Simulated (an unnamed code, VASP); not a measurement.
# Na3Cl: VASP beside the unnamed code

The input INCAR:

```
  PREC = Accurate
  ENCUT = 520
  EDIFF = 1E-6
  ISMEAR = -1
  SIGMA = 0.05
  LREAL = F
  LASPH = T
  NELM = 100
  ALGO = Normal
  ISIF = 2
  LWAVE = F
  LCHARG = F
  GGA = PS
  NBANDS = 22
```

The input KPOINTS:

```
regular mesh
0
Gamma
  8 8 3
```

The input POSCAR:

```
Na3Cl
1.0
    3.5322955106      0.0000000000      0.0000000000
    0.0000000000      3.5322955106      0.0000000000
    0.0000000000      0.0000000000      9.6118080365
Cl Na
1 3
Direct
    0.0000000000      0.0000000000      0.0000000000
    0.5000000000      0.5000000000      0.1743329800
    0.5000000000      0.5000000000      0.8256670200
    0.0000000000      0.0000000000      0.5000000000
```

File input.yaml:

```yaml
crystal:
  lattice:
    - [3.5322955106, 0.0, 0.0]
    - [0.0, 3.5322955106, 0.0]
    - [0.0, 0.0, 9.6118080365]
  atoms:
    - { symbol: Cl, position: [0.0, 0.0, 0.0] }
    - { symbol: Na, position: [0.5, 0.5, 0.17433298] }
    - { symbol: Na, position: [0.5, 0.5, 0.82566702] }
    - { symbol: Na, position: [0.0, 0.0, 0.5] }
hamiltonian:
  xc: pbesol
  pseudopotentials: { kind: paw }
kpoints:
  mp_grid: { grid: [8, 8, 3] }
scf:
  occupations: { method: fermi_dirac, width: 0.05 }
output:
  forces: true
  stress: true
  eigenvalues: true
  write_density: true
  write_potential: true
  elf: true
  volumetric_format: npy
```

Alike in both runs: task single point; functional PBEsol; k mesh 8 × 8 × 3; occupations fermi-dirac, width 0.05 eV; no spin polarisation.

```csv
,VASP,unnamed code
version,VASP 6.6.1,unnamed code
potentials or method,"VASP PAW PBE potentials, release 64 (Cl, Na_pv)",unnamed-code PAW
plane-wave cutoff (eV),520,420
valence electrons in the cell,28,34
```

|  | VASP | unnamed code | unnamed code less VASP |
| --- | --- | --- | --- |
| gap on the k mesh at the Fermi level (eV) | none | none | - |
| pressure (GPa) | -0.4 | -0.4 | +0.02 |
| rms of the force components (eV/Å) | 0.011 | 0.009 | -0.0014 |

VASP's potentials were made for PBE, not for PBEsol. Atom by atom the forces differ by 0.001 eV/Å (rms over components). A gap of «none» marks a metal or a gap that the smearing closes. With one functional, cell and mesh, what is left measures potentials, basis and numerics. VASP's potentials hold 28 valence electrons a cell and the unnamed code's 34, so a difference there can come from the potentials and not from the codes.

Cost of the runs:

|  | VASP | unnamed code |
| --- | --- | --- |
| wall time | not given | 2.2 s |
| run on | 1 core | 2 threads |
| processor | Intel Xeon 8259CL | Intel Xeon Platinum 8375C (Ice Lake) |
| launch command | `mpirun -np 1 vasp_std > vasp.out` | `dft run input.yaml --threads 2 --pin off --max-ram 5632MiB --backend cpu --events-out ev --progress --plain --runs-dir out` |

Each time is that of a single run on a shared host, so it is rough. A time includes anything else that the run computed. The unnamed code was a development build. These times show the scale of the cost.
